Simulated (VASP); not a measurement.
# TaSiO3 (R-3) in VASP: single point with PBE

Aim: the single point of TaSiO3 with PBE.

Everything below comes from runs of VASP 6.6.1. Logs are shortened: lines on timing, memory, paths and dates and some standing lists are left out, and cuts for length are marked.

## (1) The cell of the first run

It takes space group R-3 (No. 148, trigonal). The conventional cell has a = 4.700 Å, b = 4.700 Å, c = 13.477 Å, α = 90.00°, β = 90.00°, γ = 120.00°. Within 2.3 Å of Si (site symmetry 3) lie 6 O at 1.76 to 1.82 Å. Ta (site symmetry 3) has 6 O at 1.98 to 2.15 Å within 2.6 Å. Within 2.5 Å of O (site symmetry 1) lie 2 Si at 1.76 to 1.82 Å and 2 Ta at 1.98 to 2.15 Å and 3 O at 2.32 to 2.48 Å.

## (2) Single point, PBE

The input, POSCAR:

```
TaSiO3
1.0
    2.3498820000      4.0701100000      0.0000000000
   -2.3498820000      4.0701100000      0.0000000000
    0.0000000000     -2.7134070000      4.4923270000
Si Ta O
2 2 6
Direct
    0.1576800000      0.1576800000      0.4730400000
    0.8423200000      0.8423200000      0.5269600000
    0.3597000000      0.3597000000      0.0791000000
    0.6403000000      0.6403000000      0.9209000000
    0.5621700000      0.9554700000      0.7223100000
    0.2046700000      0.5621700000      0.7223100000
    0.9554700000      0.2046700000      0.7223100000
    0.4378300000      0.0445300000      0.2776900000
    0.7953300000      0.4378300000      0.2776900000
    0.0445300000      0.7953300000      0.2776900000
```

The input, INCAR.step1:

```
SYSTEM = TaSiO3
PREC = Accurate ; ENCUT = 520
EDIFF = 1E-6 ; ISMEAR = -1
SIGMA = 0.0771 ; LREAL = .False.
LASPH = .True. ; NELM = 120
ALGO = Normal ; ISIF = 2
LWAVE = .False. ; LCHARG = .True.
LMAXMIX = 4 ; GGA = PE
NBANDS = 44 ; GGA_COMPAT = .False.
NEDOS = 2001 ; LORBIT = 11
```

The input, KPOINTS.step1:

```
Automatic mesh
0
Gamma
  6 6 6
  0 0 0
```

The input, INCAR.step2:

```
SYSTEM = TaSiO3
PREC = Accurate ; ENCUT = 520
EDIFF = 1E-6 ; ISMEAR = -5
SIGMA = 0.0771 ; LREAL = .False.
LASPH = .True. ; NELM = 120
ALGO = Normal ; ISIF = 2
LWAVE = .False. ; LCHARG = .False.
LMAXMIX = 4 ; GGA = PE
LORBIT = 11 ; NEDOS = 1001
ICHARG = 11 ; GGA_COMPAT = .False.
```

The input, KPOINTS.step2:

```
Automatic mesh
0
Gamma
  9 9 9
  0 0 0
```

Potentials or basis: VASP PAW PBE potentials, release 64 (Si, Ta_pv, O).

Launch:

```console
cat potpaw_PBE.64/Si/POTCAR potpaw_PBE.64/Ta_pv/POTCAR potpaw_PBE.64/O/POTCAR > POTCAR
cp INCAR.step1 INCAR
cp KPOINTS.step1 KPOINTS
mpirun -np 1 vasp_std > vasp.out
cp INCAR.step2 INCAR
cp KPOINTS.step2 KPOINTS
mpirun -np 1 vasp_std > vasp.out
```

OUTCAR:

```text
SYSTEM = TaSiO3
   PREC = Accurate
   ENCUT = 520
   EDIFF = 1E-6
   ISMEAR = -5
   LREAL = .False.
   LASPH = .True.
   NELM = 120
   ISIF = 2
   GGA = PE
   LORBIT = 11
   ICHARG = 11

 ion  position               nearest neighbor table
   1  0.158  0.158  0.473-  10 1.76   8 1.76   9 1.76   7 1.82   6 1.82   5 1.82   3 2.72   2 2.72
                             2 2.72   2 2.72   3 3.24   3 3.24   3 3.24   4 3.38   4 3.38   4 3.38
   2  0.842  0.842  0.527-   7 1.76   5 1.76   6 1.76  10 1.82   9 1.82   8 1.82   4 2.72   1 2.72
                             1 2.72   1 2.72   4 3.24   4 3.24   4 3.24   3 3.38   3 3.38   3 3.38
   3  0.360  0.360  0.079-   9 1.98   8 1.98  10 1.98   7 2.15   6 2.15   5 2.15   1 2.72   4 2.80
                             4 2.80   4 2.80   1 3.24   1 3.24   1 3.24   2 3.38   2 3.38   2 3.38
   4  0.640  0.640  0.921-   6 1.98   5 1.98   7 1.98  10 2.15   9 2.15   8 2.15   2 2.72   3 2.80
                             3 2.80   3 2.80   2 3.24   2 3.24   2 3.24   1 3.38   1 3.38   1 3.38
   5  0.562  0.955  0.722-   2 1.76   1 1.82   4 1.98   3 2.15
   6  0.205  0.562  0.722-   2 1.76   1 1.82   4 1.98   3 2.15
   7  0.955  0.205  0.722-   2 1.76   1 1.82   4 1.98   3 2.15
   8  0.438  0.045  0.278-   1 1.76   2 1.82   3 1.98   4 2.15
   9  0.795  0.438  0.278-   1 1.76   2 1.82   3 1.98   4 2.15
  10  0.045  0.795  0.278-   1 1.76   2 1.82   3 1.98   4 2.15

  LATTYP: Found a trigonal (rhomboedric) cell.
 ALAT       =     5.2481987690
 COS(alpha) =     0.5990395333

  Lattice vectors:

 A1 = (   2.3498820000,   1.3567030000,   4.4923270000)
 A2 = (  -2.3498820000,   1.3567030000,   4.4923270000)
 A3 = (   0.0000000000,  -2.7134070000,   4.4923270000)

Analysis of symmetry for initial positions (statically):
=====================================================================
 Subroutine PRICEL returns:
 Original cell was already a primitive cell.

 Routine SETGRP: Setting up the symmetry group for a
 trigonal (rhombohedral) supercell.

 Subroutine GETGRP returns: Found  6 space group operations
 (whereof  6 operations were pure point group operations)
 out of a pool of 12 trial point group operations.

The static configuration has the point symmetry S_6 .

Analysis of symmetry for dynamics (positions and initial velocities):
=====================================================================
 Subroutine PRICEL returns:
 Original cell was already a primitive cell.

 Routine SETGRP: Setting up the symmetry group for a
 trigonal (rhombohedral) supercell.

 Subroutine GETGRP returns: Found  6 space group operations
 (whereof  6 operations were pure point group operations)
 out of a pool of 12 trial point group operations.

The dynamic configuration has the point symmetry S_6 .

 Subroutine INISYM returns: Found  6 space group operations
 (whereof  6 operations are pure point group operations),
 and found     1 'primitive' translations

----------------------------------------------------------------------------------------

                                     Primitive cell

  volume of cell :      85.9317

  direct lattice vectors                    reciprocal lattice vectors
     2.349882000  4.070110000  0.000000000     0.212776642  0.122846803  0.074200603
    -2.349882000  4.070110000  0.000000000    -0.212776642  0.122846803  0.074200603
     0.000000000 -2.713407000  4.492327000     0.000000000  0.000000000  0.222601783

  length of vectors
     4.699759656  4.699759656  5.248197731     0.256653396  0.256653396  0.222601783

  position of ions in fractional coordinates (direct lattice)
     0.157680000  0.157680000  0.473040000
     0.842320000  0.842320000  0.526960000
     0.359700000  0.359700000  0.079100000
     0.640300000  0.640300000  0.920900000
     0.562170000  0.955470000  0.722310000
     0.204670000  0.562170000  0.722310000
     0.955470000  0.204670000  0.722310000
     0.437830000  0.044530000  0.277690000
     0.795330000  0.437830000  0.277690000
     0.044530000  0.795330000  0.277690000

  ion indices of the primitive-cell ions
   primitive index   ion index
                 1           1
                 2           2
                 3           3
                 4           4
                 5           5
                 6           6
                 7           7
                 8           8
                 9           9
                10          10

----------------------------------------------------------------------------------------

 KPOINTS: Automatic mesh

Automatic generation of k-mesh.
 Grid dimensions read from file:
 generate k-points for:    9    9    9

 Generating k-lattice:

  Cartesian coordinates                     Fractional coordinates (reciprocal lattice)
     0.023641849  0.013649645  0.008244511     0.111111111  0.000000000  0.000000000
    -0.023641849  0.013649645  0.008244511     0.000000000  0.111111111  0.000000000
     0.000000000  0.000000000  0.024733531     0.000000000  0.000000000  0.111111111

  Length of vectors
     0.028517044  0.028517044  0.024733531

  Shift w.r.t. Gamma in fractional coordinates (k-lattice)
     0.000000000  0.000000000  0.000000000

 TETIRR: Found    711 inequivalent tetrahedra from     4374

 Subroutine IBZKPT returns following result:
 ===========================================

 Found    125 irreducible k-points:

 Following reciprocal coordinates:
            Coordinates               Weight
  0.000000  0.000000  0.000000      1.000000
  0.111111  0.000000  0.000000      6.000000
  0.222222 -0.000000  0.000000      6.000000
  0.333333  0.000000 -0.000000      6.000000
  0.444444 -0.000000  0.000000      6.000000
  0.111111  0.111111  0.000000      6.000000
[... 16 lines left out ...]
  0.444444  0.222222  0.000000      6.000000
 -0.222222  0.222222 -0.222222      6.000000
 [... further k-points ...]
   k-points           NKPTS =    125   k-points in BZ     NKDIM =    125   number of bands    NBANDS=     39
   number of dos      NEDOS =   1001   number of ions     NIONS =     10
   total plane-waves  NPLWV =  51840
   dimension x,y,z NGX =    36 NGY =   36 NGZ =   40
   dimension x,y,z NGXF=    72 NGYF=   72 NGZF=   80
   ions per type =               2   2   6
   NGX,Y,Z   is equivalent  to a cutoff of  12.73, 12.73, 12.67 a.u.
   NGXF,Y,Z  is equivalent  to a cutoff of  25.47, 25.47, 25.34 a.u.
 SYSTEM =  TaSiO3
   PREC   = accura    normal or accurate (medium, high low for compatibility)
   ISTART =      0    job   : 0-new  1-cont  2-samecut
   ICHARG =     11    charge: 1-file 2-atom 10-const
   ISPIN  =      1    spin polarized calculation?
   LNONCOLLINEAR =      F non collinear calculations
   LSORBIT =      F    spin-orbit coupling
   LASPH  =      T    aspherical Exc in radial PAW
   ENCUT  =  520.0 eV  38.22 Ry    6.18 a.u.   8.74  8.74  9.76*2*pi/ulx,y,z
   NELM   =    120;   NELMIN=  2; NELMDL=  0     # of ELM steps
   EDIFF  = 0.1E-05   stopping-criterion for ELM
   LREAL  =      F    real-space projection
   EDIFFG = 0.1E-04   stopping-criterion for IOM
   NSW    =      0    number of steps for IOM
   IBRION =     -1    ionic relax: 0-MD 1-quasi-New 2-CG
   NFREE  =      0    steps in history (QN), initial steepest desc. (CG)
   ISIF   =      2    stress and relaxation
   ISYM   =      2    0-nonsym 1-usesym 2-fastsym
   POTIM  = 0.5000    time-step for ionic-motion
   TEBEG  =    0.0;   TEEND  =   0.0 temperature during run
   PSTRESS=    0.0 pullay stress
   NELECT =      66.0000    total number of electrons
   NUPDOWN=      -1.0000    fix difference up-down
   EMIN   =  10.00;   EMAX   =-10.00  energy-range for DOS
   EFERMI =   0.00;   METHOD = LEGACY
   ISMEAR =    -5;   SIGMA  =   0.08  broadening in eV -4-tet -1-fermi 0-gaus
   EFERMI_NEDOS =   21; number of points for ismear=-14 and -15
   IALGO  =     38    algorithm
   IMIX   =      4    mixing-type and parameters
     AMIX     =   0.40;   BMIX     =  1.00
     AMIX_MAG =   1.60;   BMIX_MAG =  1.00
  volume/ion in A,a.u.               =       8.59        57.99
  Fermi-wavevector in a.u.,A,eV,Ry     =   1.499242  2.833156 30.582160  2.247725
  Thomas-Fermi vector in A             =   2.610897
   LORBIT       =     11    0 simple, 1 ext, 2 COOP (PROOUT), +10 PAW based schemes
   GGA     = PE    functional components
   LHFCALC =     F    Hartree Fock is set to
   AEXX    =    0.0000 exact exchange contribution
   IVDW    =     0    specifies the selected vdW correction
   LEPSILON=     F    determine dielectric tensor
   LRPA    =     F    only Hartree local field effects (RPA)
 non-spin polarized calculation
 Fermi weights with tetrahedron method with Bloechl corrections
  energy-cutoff  :      520.00
  volume of cell :       85.93
 maximum number of plane-waves:      2335

 number of electron      65.9999997 magnetization

 Free energy of the ion-electron system (eV)
  ---------------------------------------------------
  ext. energy  EPLUGINS =         0.00000000
  ---------------------------------------------------
  free energy    TOTEN  =       -78.87763622 eV

  energy without entropy =      -78.87763622  energy(sigma->0) =      -78.87763622

 E-fermi :  12.2228     XC(G=0): -12.9103

 val. band max:       12.2269021883   @ k =   0.1111   0.0000   0.4444
 cond. band min:      12.0837389647   @ k =   0.0000   0.0000   0.0000
 fundamental gap:     -0.1431632236
 Fermi energy:        12.2227889692

 k-point     1 :       0.0000    0.0000    0.0000
  band No.  band energies     occupation
      1     -23.8965      2.00000
      2     -23.8965      2.00000
      3     -23.7151      2.00000
      4     -23.4648      2.00000
      5     -23.1835      2.00000
      6     -23.1834      2.00000
[... 31 lines left out ...]
     38      15.5612      0.00000
     39      15.9402      0.00000

 k-point     2 :       0.1111    0.0000    0.0000
  band No.  band energies     occupation
      1     -23.9116      2.00000
      2     -23.9026      2.00000
      3     -23.6874      2.00000
      4     -23.4867      2.00000
      5     -23.1871      2.00000
      6     -23.1696      2.00000
[... 31 lines left out ...]
     38      15.5169      0.00000
     39      15.6674      0.00000

 k-point     3 :       0.2222   -0.0000    0.0000
  band No.  band energies     occupation
      1     -23.9421      2.00000
      2     -23.9123      2.00000
      3     -23.6274      2.00000
      4     -23.5393      2.00000
      5     -23.1985      2.00000
      6     -23.1378      2.00000
[... 832 lines left out ...]
 k-point    23 :       0.4444    0.2222    0.0000
  band No.  band energies     occupation
      1     -24.0114      2.00000
      2     -23.8777      2.00000
      3     -23.6580      2.00000
      4     -23.5044      2.00000
      5     -23.2557      2.00000
      6     -23.0743      2.00000
[... 31 lines left out ...]
     38      15.0515      0.00000
     39      15.6351      0.00000

 k-point    24 :      -0.2222    0.2222   -0.2222
  band No.  band energies     occupation
      1     -24.0080      2.00000
      2     -23.8824      2.00000
      3     -23.6476      2.00000
      4     -23.5162      2.00000
      5     -23.2524      2.00000
      6     -23.0753      2.00000
[... 31 lines left out ...]
     38      14.9381      0.00000
     39      15.4954      0.00000

 [... further k-points ...]

------------------------ aborting loop because EDIFF is reached ----------------------------------------

  FORCE on cell =-STRESS in cart. coord.  units (eV):
  Direction    XX          YY          ZZ          XY          YZ          ZX
  --------------------------------------------------------------------------------------
  -------------------------------------------------------------------------------------
  Total       27.2075309     27.2074638     31.1073806      0.0000019     -0.0000023      0.0000000
  in kB      507.2781476    507.2768973    579.9899490      0.0000353     -0.0000430      0.0000000
  external PRESSURE =     531.5149980 kB  Pullay stress =       0.0000000 kB

 VOLUME and BASIS-vectors are now :
 -----------------------------------------------------------------------------
  energy-cutoff  :      520.00
  volume of cell :       85.93
      direct lattice vectors                 reciprocal lattice vectors
     2.349882000  4.070110000  0.000000000     0.212776642  0.122846803  0.074200603
    -2.349882000  4.070110000  0.000000000    -0.212776642  0.122846803  0.074200603
     0.000000000 -2.713407000  4.492327000     0.000000000  0.000000000  0.222601783

 POSITION                                       TOTAL-FORCE (eV/Angst)
 -----------------------------------------------------------------------------------
      0.00000     -0.00000      2.12505         0.000000     -0.000000      0.093412
      0.00000      5.42681      2.36728         0.000000      0.000000     -0.093412
      0.00000      2.71341      0.35534         0.000000      0.000000     -5.798802
      0.00000      2.71341      4.13698         0.000000     -0.000000      5.798802
     -0.92421      4.21704      3.24485        -0.149905      2.421576     -2.794418
     -0.84008      1.16120      3.24485        -2.022196     -1.340609     -2.794418
      1.76429      2.76198      3.24485         2.172101     -1.080967     -2.794418
      0.92421      1.20977      1.24747         0.149905     -2.421576      2.794418
      0.84008      4.26561      1.24747         2.022196      1.340609      2.794418
     -1.76429      2.66484      1.24747        -2.172101      1.080967      2.794418
 -----------------------------------------------------------------------------------
    total drift:                               -0.000000     -0.000000      0.000000

  FREE ENERGIE OF THE ION-ELECTRON SYSTEM (eV)
  ---------------------------------------------------
  free  energy   TOTEN  =       -78.8776362170 eV

  energy  without entropy=      -78.8776362170  energy(sigma->0) =      -78.87763622

 total charge

# of ion       s       p       d       tot
------------------------------------------
    1        0.631   0.882   0.000   1.513
    2        0.631   0.882   0.000   1.513
    3        0.265   6.234   2.909   9.408
    4        0.265   6.234   2.909   9.408
    5        1.561   3.657   0.000   5.218
    6        1.561   3.657   0.000   5.218
    7        1.561   3.657   0.000   5.218
    8        1.561   3.657   0.000   5.218
    9        1.561   3.657   0.000   5.218
   10        1.561   3.657   0.000   5.218
--------------------------------------------------
tot         11.157  36.172   5.818  53.148
```

Wall time 7.2 min (1 thread of Oxide Virtual Turin-like, shared host); peak memory 0.42 GiB.

What came out:

| Property | Result |
| --- | --- |
| Valence electrons inside the program's atomic spheres | Si 1.51; Ta 9.41; O 5.22 |

Caveat: spin-orbit coupling is left out, which moves the levels of the heavy elements.
